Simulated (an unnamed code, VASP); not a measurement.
Two plane-wave programs on BIr3

```
CELL_PARAMETERS angstrom
3.57418 0.00000 0.00000
0.00000 3.57418 0.00000
0.00000 0.00000 3.57418
ATOMIC_POSITIONS crystal
B 0.00000 0.00000 0.00000
Ir 0.00000 0.50000 0.50000
Ir 0.50000 0.00000 0.50000
Ir 0.50000 0.50000 0.00000
```

Alike in both runs: task relaxation of cell and atoms; functional PBE; k mesh 6 × 6 × 6; occupations gaussian, width 0.1 eV; no spin polarisation.

|  | VASP | unnamed code |
| --- | --- | --- |
| version | VASP 6.6.1 | unnamed code |
| potentials or method | VASP PAW PBE potentials, release 64 (B, Ir), cutoff 600 eV | scalar-relativistic, plane waves, PAW |
| valence electrons in the cell | 30 | 54 |

VASP gave:

| Property | Result |
| --- | --- |
| gap on the k mesh at the Fermi level, each at its own relaxed structure (eV) | none |
| relaxed volume (Å³/atom) | 13.16 |
| relaxed cell length with the largest relative difference (Å) | 3.748 |

Q: Estimate the unnamed code's values.

A: gap on the k mesh at the Fermi level, each at its own relaxed structure (eV): none; relaxed volume (Å³/atom): 13.15; relaxed cell length with the largest relative difference (Å): 3.746.

A gap of «none» marks a metal or a gap that the smearing closes. VASP's potentials hold 30 valence electrons a cell and the unnamed code's 54, so a difference there can come from the potentials and not from the codes.

Neither program's run includes spin-orbit coupling. Noted on VASP's run: the volume moved by over 15 %.

Time and hardware:

|  | VASP | unnamed code |
| --- | --- | --- |
| wall time | not given | 5.7 s |
| run on | 1 core | 1 thread |
| processor | AMD EPYC 7R43 (Zen 3) | Arm Neoverse V2 |
| launch command | `mpirun -np 1 vasp_std > vasp.out` | `dft run input.yaml --threads 1 --pin off --max-ram 2560MiB --backend cpu --events-out ev --progress --plain --runs-dir out` |

Each time is that of a single run on a shared host, so it is rough. The unnamed code's time covers its whole relaxation, of 4 steps. The unnamed code was a development build. These times show the scale of the cost.
